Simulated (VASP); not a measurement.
# Al3B2As5 (R3m) in VASP: further runs

The runs below take Al3B2As5 through single point, with PBE.

Program: VASP 6.6.1. These are calculated values, not measurements. Logs are shortened: lines on timing, memory, paths and dates and some standing lists are left out, and cuts for length are marked.

## 1. The cell of the first run

Symmetry: R3m, No. 160, trigonal system. Conventional cell: a = 3.718 Å, b = 3.718 Å, c = 45.531 Å, α = 90.00°, β = 90.00°, γ = 120.00°. Al (site symmetry 3m) has 4 As at 2.28 Å within 3.0 Å. Al (site symmetry 3m) has 4 As at 2.28 Å within 3.0 Å. Al (site symmetry 3m) has 4 As at 2.28 Å within 3.0 Å. Within 3.0 Å of B (site symmetry 3m) lie 4 As at 2.28 Å. Within 3.0 Å of B (site symmetry 3m) lie 4 As at 2.28 Å. Within 3.0 Å of As (site symmetry 3m) lie 4 Al at 2.28 Å. Within 3.0 Å of As (site symmetry 3m) lie 4 Al at 2.28 Å. Within 3.0 Å of As (site symmetry 3m) lie 3 Al at 2.28 Å and 1 B at 2.28 Å.

## 2. Single point, PBE

Contents of INCAR:

```
PREC = Accurate ; ENCUT = 520
EDIFF = 1E-7 ; ISMEAR = 0
SIGMA = 0.1 ; LREAL = False
LASPH = True ; NELM = 60
ALGO = Normal ; ISIF = 2
LWAVE = False ; LCHARG = False
GGA = PE ; NBANDS = 31
```

Contents of KPOINTS:

```
Automatic mesh
0
Gamma
  6 6 6
```

Contents of POSCAR:

```
Al3B2As5
1.0
    1.8587752200      1.0731643700     15.1768361200
   -1.8587752200      1.0731643700     15.1768361200
    0.0000000000     -2.1463287500     15.1768361200
Al B As
3 2 5
Direct
    0.0000000000      0.0000000000      0.0000000000
    0.4000000000      0.4000000000      0.4000000000
    0.8000000000      0.8000000000      0.8000000000
    0.2000000000      0.2000000000      0.2000000000
    0.6000000000      0.6000000000      0.6000000000
    0.3500000000      0.3500000000      0.3500000000
    0.7500000000      0.7500000000      0.7500000000
    0.1500000000      0.1500000000      0.1500000000
    0.5500000000      0.5500000000      0.5500000000
    0.9500000000      0.9500000000      0.9500000000
```

Potentials or basis: VASP PAW PBE potentials, release 64 (Al, B, As).

On the command line:

```sh
> cat potpaw_PBE.64/Al/POTCAR potpaw_PBE.64/B/POTCAR potpaw_PBE.64/As/POTCAR > POTCAR
> mpirun -np 1 vasp_std > vasp.out
```

OUTCAR:

```text
PREC = Accurate
   ENCUT = 520
   EDIFF = 1E-7
   ISMEAR = 0
   LREAL = False
   LASPH = True
   NELM = 60
   ISIF = 2
   GGA = PE

 ion  position               nearest neighbor table
   1  0.000  0.000  0.000-   6 2.28   6 2.28   6 2.28  10 2.28
   2  0.400  0.400  0.400-   7 2.28   7 2.28   7 2.28   6 2.28
   3  0.800  0.800  0.800-   8 2.28   8 2.28   8 2.28   7 2.28
   4  0.200  0.200  0.200-   9 2.28   9 2.28   9 2.28   8 2.28
   5  0.600  0.600  0.600-  10 2.28  10 2.28  10 2.28   9 2.28
   6  0.350  0.350  0.350-   1 2.28   1 2.28   1 2.28   2 2.28
   7  0.750  0.750  0.750-   2 2.28   2 2.28   2 2.28   3 2.28
   8  0.150  0.150  0.150-   3 2.28   3 2.28   3 2.28   4 2.28
   9  0.550  0.550  0.550-   4 2.28   4 2.28   4 2.28   5 2.28
  10  0.950  0.950  0.950-   5 2.28   5 2.28   5 2.28   1 2.28

  LATTYP: Found a trigonal (rhomboedric) cell.
 ALAT       =    15.3278531340
 COS(alpha) =     0.9705882353

  Lattice vectors:

 A1 = (   1.8587752200,   1.0731643700,  15.1768361200)
 A2 = (  -1.8587752200,   1.0731643700,  15.1768361200)
 A3 = (   0.0000000000,  -2.1463287500,  15.1768361200)

Analysis of symmetry for initial positions (statically):
=====================================================================
 Subroutine PRICEL returns:
 Original cell was already a primitive cell.

 Routine SETGRP: Setting up the symmetry group for a
 trigonal (rhombohedral) supercell.

 Subroutine GETGRP returns: Found  6 space group operations
 (whereof  6 operations were pure point group operations)
 out of a pool of 12 trial point group operations.

The static configuration has the point symmetry C_3v.

Analysis of symmetry for dynamics (positions and initial velocities):
=====================================================================
 Subroutine PRICEL returns:
 Original cell was already a primitive cell.

 Routine SETGRP: Setting up the symmetry group for a
 trigonal (rhombohedral) supercell.

 Subroutine GETGRP returns: Found  6 space group operations
 (whereof  6 operations were pure point group operations)
 out of a pool of 12 trial point group operations.

The dynamic configuration has the point symmetry C_3v.

 Subroutine INISYM returns: Found  6 space group operations
 (whereof  6 operations are pure point group operations),
 and found     1 'primitive' translations

----------------------------------------------------------------------------------------

                                     Primitive cell

  volume of cell :     181.6459

  direct lattice vectors                    reciprocal lattice vectors
     1.858775220  1.073164370 15.176836120     0.268994333  0.155303950  0.021963295
    -1.858775220  1.073164370 15.176836120    -0.268994333  0.155303950  0.021963295
     0.000000000 -2.146328750 15.176836120     0.000000000 -0.310607901  0.021963295

  length of vectors
    15.327853134 15.327853134 15.327853135     0.311383452  0.311383452  0.311383452

  position of ions in fractional coordinates (direct lattice)
     0.000000000  0.000000000  0.000000000
     0.400000000  0.400000000  0.400000000
     0.800000000  0.800000000  0.800000000
     0.200000000  0.200000000  0.200000000
     0.600000000  0.600000000  0.600000000
     0.350000000  0.350000000  0.350000000
     0.750000000  0.750000000  0.750000000
     0.150000000  0.150000000  0.150000000
     0.550000000  0.550000000  0.550000000
     0.950000000  0.950000000  0.950000000

  ion indices of the primitive-cell ions
   primitive index   ion index
                 1           1
                 2           2
                 3           3
                 4           4
                 5           5
                 6           6
                 7           7
                 8           8
                 9           9
                10          10

----------------------------------------------------------------------------------------

 KPOINTS: Automatic mesh

Automatic generation of k-mesh.
 Grid dimensions read from file:
 generate k-points for:    6    6    6

 Generating k-lattice:

  Cartesian coordinates                     Fractional coordinates (reciprocal lattice)
     0.044832389  0.025883992  0.003660549     0.166666667  0.000000000  0.000000000
    -0.044832389  0.025883992  0.003660549     0.000000000  0.166666667  0.000000000
     0.000000000 -0.051767983  0.003660549     0.000000000  0.000000000  0.166666667

  Length of vectors
     0.051897242  0.051897242  0.051897242

  Shift w.r.t. Gamma in fractional coordinates (k-lattice)
     0.000000000  0.000000000  0.000000000

 Subroutine IBZKPT returns following result:
 ===========================================

 Found     32 irreducible k-points:

 Following reciprocal coordinates:
            Coordinates               Weight
  0.000000  0.000000  0.000000      1.000000
  0.166667 -0.000000  0.000000      6.000000
  0.333333  0.000000  0.000000      6.000000
  0.500000  0.000000  0.000000      3.000000
  0.166667  0.166667  0.000000      6.000000
  0.333333  0.166667  0.000000     12.000000
[... 16 lines left out ...]
  0.500000  0.500000  0.166667      6.000000
 -0.333333  0.500000  0.166667     12.000000
 [... further k-points ...]
   k-points           NKPTS =     32   k-points in BZ     NKDIM =     32   number of bands    NBANDS=     31
   number of dos      NEDOS =    301   number of ions     NIONS =     10
   total plane-waves  NPLWV = ******
   dimension x,y,z NGX =   120 NGY =  120 NGZ =  120
   dimension x,y,z NGXF=   240 NGYF=  240 NGZF=  240
   ions per type =               3   2   5
   NGX,Y,Z   is equivalent  to a cutoff of  13.02, 13.02, 13.02 a.u.
   NGXF,Y,Z  is equivalent  to a cutoff of  26.03, 26.03, 26.03 a.u.
 SYSTEM =  unknown system
   PREC   = accura    normal or accurate (medium, high low for compatibility)
   ISTART =      0    job   : 0-new  1-cont  2-samecut
   ICHARG =      2    charge: 1-file 2-atom 10-const
   ISPIN  =      1    spin polarized calculation?
   LNONCOLLINEAR =      F non collinear calculations
   LSORBIT =      F    spin-orbit coupling
   LASPH  =      T    aspherical Exc in radial PAW
   ENCUT  =  520.0 eV  38.22 Ry    6.18 a.u.  28.50 28.50 28.50*2*pi/ulx,y,z
   NELM   =     60;   NELMIN=  2; NELMDL= -5     # of ELM steps
   EDIFF  = 0.1E-06   stopping-criterion for ELM
   LREAL  =      F    real-space projection
   EDIFFG = 0.1E-05   stopping-criterion for IOM
   NSW    =      0    number of steps for IOM
   IBRION =     -1    ionic relax: 0-MD 1-quasi-New 2-CG
   NFREE  =      0    steps in history (QN), initial steepest desc. (CG)
   ISIF   =      2    stress and relaxation
   ISYM   =      2    0-nonsym 1-usesym 2-fastsym
   POTIM  = 0.5000    time-step for ionic-motion
   TEBEG  =    0.0;   TEEND  =   0.0 temperature during run
   PSTRESS=    0.0 pullay stress
   NELECT =      40.0000    total number of electrons
   NUPDOWN=      -1.0000    fix difference up-down
   EMIN   =  10.00;   EMAX   =-10.00  energy-range for DOS
   EFERMI =   0.00;   METHOD = LEGACY
   ISMEAR =     0;   SIGMA  =   0.10  broadening in eV -4-tet -1-fermi 0-gaus
   EFERMI_NEDOS =   21; number of points for ismear=-14 and -15
   IALGO  =     38    algorithm
   IMIX   =      4    mixing-type and parameters
     AMIX     =   0.40;   BMIX     =  1.00
     AMIX_MAG =   1.60;   BMIX_MAG =  1.00
  volume/ion in A,a.u.               =      18.16       122.58
  Fermi-wavevector in a.u.,A,eV,Ry     =   0.988598  1.868179 13.297321  0.977326
  Thomas-Fermi vector in A             =   2.120136
   LORBIT       =      0    0 simple, 1 ext, 2 COOP (PROOUT), +10 PAW based schemes
   GGA     = PE    functional components
   LHFCALC =     F    Hartree Fock is set to
   AEXX    =    0.0000 exact exchange contribution
   IVDW    =     0    specifies the selected vdW correction
   LEPSILON=     F    determine dielectric tensor
   LRPA    =     F    only Hartree local field effects (RPA)
 non-spin polarized calculation
 Gauss-broadening in eV      SIGMA  =   0.10
  energy-cutoff  :      520.00
  volume of cell :      181.65
 maximum number of plane-waves:      4914
 NGX is ok and might be reduce to   120

 number of electron      40.0000002 magnetization

 Free energy of the ion-electron system (eV)
  ---------------------------------------------------
  ext. energy  EPLUGINS =         0.00000000
  ---------------------------------------------------
  free energy    TOTEN  =       -47.07709354 eV

  energy without entropy =      -47.07709354  energy(sigma->0) =      -47.07709354

 E-fermi :   5.5658     XC(G=0):  -9.7133

 val. band max:        5.1008035835   @ k =   0.0000   0.0000   0.0000
 cond. band min:       6.0083214237   @ k =   0.5000   0.5000   0.0000
 fundamental gap:      0.9075178402
 Fermi energy:         5.5658156695

 k-point     1 :       0.0000    0.0000    0.0000
  band No.  band energies     occupation
      1      -8.4308      2.00000
      2      -7.8550      2.00000
      3      -7.6582      2.00000
      4      -6.7465      2.00000
      5      -6.4338      2.00000
      6      -1.3951      2.00000
[... 23 lines left out ...]
     30       9.2855      0.00000
     31       9.6842      0.00000

 k-point     2 :       0.1667   -0.0000    0.0000
  band No.  band energies     occupation
      1      -8.1199      2.00000
      2      -7.5682      2.00000
      3      -7.3523      2.00000
      4      -6.5119      2.00000
      5      -6.1660      2.00000
      6      -1.2698      2.00000
[... 23 lines left out ...]
     30       9.9789      0.00000
     31      10.1296      0.00000

 k-point     3 :       0.3333    0.0000    0.0000
  band No.  band energies     occupation
      1      -7.2738      2.00000
      2      -6.8231      2.00000
      3      -6.5181      2.00000
      4      -6.0057      2.00000
      5      -5.5438      2.00000
      6      -1.4403      2.00000
[... 23 lines left out ...]
     30      10.1251      0.00000
     31      10.8342      0.00000

 k-point     4 :       0.5000    0.0000    0.0000
  band No.  band energies     occupation
      1      -6.5149      2.00000
      2      -6.2176      2.00000
      3      -5.9712      2.00000
      4      -5.7194      2.00000
      5      -5.3440      2.00000
      6      -1.9107      2.00000
[... 23 lines left out ...]
     30      10.5467      0.00000
     31      10.9812      0.00000

 k-point     5 :       0.1667    0.1667    0.0000
  band No.  band energies     occupation
      1      -8.1184      2.00000
      2      -7.5864      2.00000
      3      -7.3262      2.00000
      4      -6.5372      2.00000
      5      -6.1491      2.00000
      6      -1.3301      2.00000
[... 23 lines left out ...]
     30       9.9696      0.00000
     31      10.1262      0.00000
[... 542 lines left out ...]
     30       9.9592      0.00000
     31      10.3072      0.00000

 k-point    22 :      -0.1667    0.3333    0.1667
  band No.  band energies     occupation
      1      -6.6132      2.00000
      2      -6.2371      2.00000
      3      -6.0093      2.00000
      4      -5.6926      2.00000
      5      -5.2975      2.00000
      6      -1.6735      2.00000
[... 23 lines left out ...]
     30      10.0921      0.00000
     31      10.6247      0.00000

 k-point    23 :       0.5000    0.5000    0.1667
  band No.  band energies     occupation
      1      -7.2657      2.00000
      2      -6.8746      2.00000
      3      -6.4120      2.00000
      4      -6.0955      2.00000
      5      -5.5167      2.00000
      6      -1.4040      2.00000
[... 23 lines left out ...]
     30      10.1822      0.00000
     31      10.5094      0.00000

 k-point    24 :      -0.3333    0.5000    0.1667
  band No.  band energies     occupation
      1      -6.6085      2.00000
      2      -6.2669      2.00000
      3      -5.9593      2.00000
      4      -5.7201      2.00000
      5      -5.2956      2.00000
      6      -1.6629      2.00000
[... 23 lines left out ...]
     30      10.0405      0.00000
     31      10.2806      0.00000

 [... further k-points ...]

------------------------ aborting loop because EDIFF is reached ----------------------------------------

  FORCE on cell =-STRESS in cart. coord.  units (eV):
  Direction    XX          YY          ZZ          XY          YZ          ZX
  --------------------------------------------------------------------------------------
  -------------------------------------------------------------------------------------
  Total       11.9483151     11.9483151     11.8333514      0.0000000     -0.0000000      0.0000000
  in kB      105.3881147    105.3881146    104.3740964      0.0000000     -0.0000000      0.0000000
  external PRESSURE =     105.0501086 kB  Pullay stress =       0.0000000 kB

 VOLUME and BASIS-vectors are now :
 -----------------------------------------------------------------------------
  energy-cutoff  :      520.00
  volume of cell :      181.65
      direct lattice vectors                 reciprocal lattice vectors
     1.858775220  1.073164370 15.176836120     0.268994333  0.155303950  0.021963295
    -1.858775220  1.073164370 15.176836120    -0.268994333  0.155303950  0.021963295
     0.000000000 -2.146328750 15.176836120     0.000000000 -0.310607901  0.021963295

 POSITION                                       TOTAL-FORCE (eV/Angst)
 -----------------------------------------------------------------------------------
      0.00000      0.00000      0.00000         0.000000     -0.000000      0.075749
      0.00000     -0.00000     18.21220         0.000000     -0.000000      0.039380
      0.00000     -0.00000     36.42441         0.000000     -0.000000      0.414618
      0.00000     -0.00000      9.10610         0.000000     -0.000000      0.180103
      0.00000     -0.00000     27.31831         0.000000      0.000000     -0.336026
      0.00000     -0.00000     15.93568         0.000000      0.000000     -0.119400
      0.00000     -0.00000     34.14788         0.000000      0.000000     -0.042053
      0.00000     -0.00000      6.82958         0.000000     -0.000000      3.095322
      0.00000     -0.00000     25.04178         0.000000     -0.000000      0.064960
      0.00000     -0.00000     43.25398         0.000000      0.000000     -3.372655
 -----------------------------------------------------------------------------------
    total drift:                               -0.000000      0.000000     -0.000010

  FREE ENERGIE OF THE ION-ELECTRON SYSTEM (eV)
  ---------------------------------------------------
  free  energy   TOTEN  =       -47.0770935405 eV

  energy  without entropy=      -47.0770935405  energy(sigma->0) =      -47.07709354
```

Wall time 40 min (1 thread of AMD EPYC 9R45 (Zen 5), shared host); peak memory 2.6 GiB.

What came out:

| Quantity | Value |
| --- | --- |
| Free energy | -47.0771 eV |
| Pressure | 10.5 GPa |
| Largest force | 3.373 eV/Å |
| Band gap on the k mesh | 0.91 eV (least direct gap 1.45 eV) |

Forces in eV/Å, atoms in the order of the input:
```
Al   0.000  0.000  0.076
Al   0.000  0.000  0.039
Al   0.000  0.000  0.415
B    0.000  0.000  0.180
B    0.000  0.000 -0.336
As   0.000  0.000 -0.119
As   0.000  0.000 -0.042
As   0.000  0.000  3.095
As   0.000  0.000  0.065
As   0.000  0.000 -3.373
```

Caveat: the cell stands under pressure; forces of over 1 eV/Å act on the atoms, so gaps and moduli don't describe the material at rest. A k mesh can miss the band edges.

## 3. Single point, PBE

This run uses another cell than the first one, of 19.58 Å³/atom.

Contents of INCAR:

```
PREC = Accurate ; ENCUT = 520
EDIFF = 1E-7 ; ISMEAR = 0
SIGMA = 0.1 ; LREAL = F
LASPH = T ; NELM = 80
ALGO = Normal ; ISIF = 2
LWAVE = F ; LCHARG = F
GGA = PE ; NBANDS = 31
```

Contents of KPOINTS:

```
regular mesh
0
Gamma
  6 6 6
```

Contents of POSCAR:

```
Al3B2As5
1.0
    1.8928777149      1.0928534565     15.7715130720
   -1.8928777149      1.0928534565     15.7715130720
    0.0000000000     -2.1857069182     15.7715130716
Al B As
3 2 5
Direct
   -0.0060151486     -0.0060151486     -0.0060151486
    0.3998044370      0.3998044370      0.3998044370
    0.8055293521      0.8055293521      0.8055293521
    0.2035637164      0.2035637164      0.2035637164
    0.5944686518      0.5944686518      0.5944686518
    0.3477667064      0.3477667064      0.3477667064
    0.7535817405      0.7535817405      0.7535817405
    0.1593225314      0.1593225314      0.1593225314
    0.5505992427      0.5505992427      0.5505992427
    0.9413787703      0.9413787703      0.9413787703
```

Potentials or basis: VASP PAW PBE potentials, release 64 (Al, B, As).

On the command line:

```sh
> cat potpaw_PBE.64/Al/POTCAR potpaw_PBE.64/B/POTCAR potpaw_PBE.64/As/POTCAR > POTCAR
> mpirun -np 1 vasp_std > vasp.out
```

It took 38 min on 1 thread of AMD EPYC 9R45 (Zen 5), shared host; peak memory 2.6 GiB.

The run converged. Its results:

```yaml
Free_energy: -48.9455 eV
Pressure: 0.3 GPa
Largest_force: 0.055 eV/Å
Band_gap_on_the_k_mesh: 0.43 eV (least direct gap 0.44 eV)
```

Forces in eV/Å, atoms in the order of the input:
```
Al   0.000  0.000 -0.017
Al   0.000  0.000 -0.039
Al   0.000  0.000 -0.004
B    0.000  0.000  0.020
B    0.000  0.000  0.000
As   0.000  0.000  0.042
As   0.000  0.000  0.024
As   0.000  0.000 -0.009
As   0.000  0.000 -0.055
As   0.000  0.000  0.038
```

Stress tensor (GPa, compression positive):
```
 0.44  0.00  0.00
 0.00  0.44  0.00
 0.00  0.00 -0.06
```

Levels at points of the mesh, in eV from the valence-band top:
| k point | band 17 | band 18 | band 19 | band 20 | band 21 | band 22 | band 23 | band 24 |
| --- | --- | --- | --- | --- | --- | --- | --- | --- |
| (0.00, 0.00, 0.00) | -0.34 | -0.34 | 0.00 | 0.00 | 0.44 | 0.73 | 2.22 | 2.84 |
| (0.50, 0.00, 0.00) | -2.04 | -1.67 | -1.63 | -1.16 | 0.95 | 1.25 | 1.39 | 2.07 |
| (0.50, 0.50, 0.00) | -2.14 | -2.12 | -1.52 | -1.24 | 0.85 | 1.10 | 1.59 | 2.17 |
| (0.50, 0.50, 0.50) | -0.27 | -0.27 | -0.04 | -0.04 | 0.43 | 0.87 | 2.43 | 2.85 |

Caveat: semilocal functionals underestimate gaps, and a narrow one can read as zero.
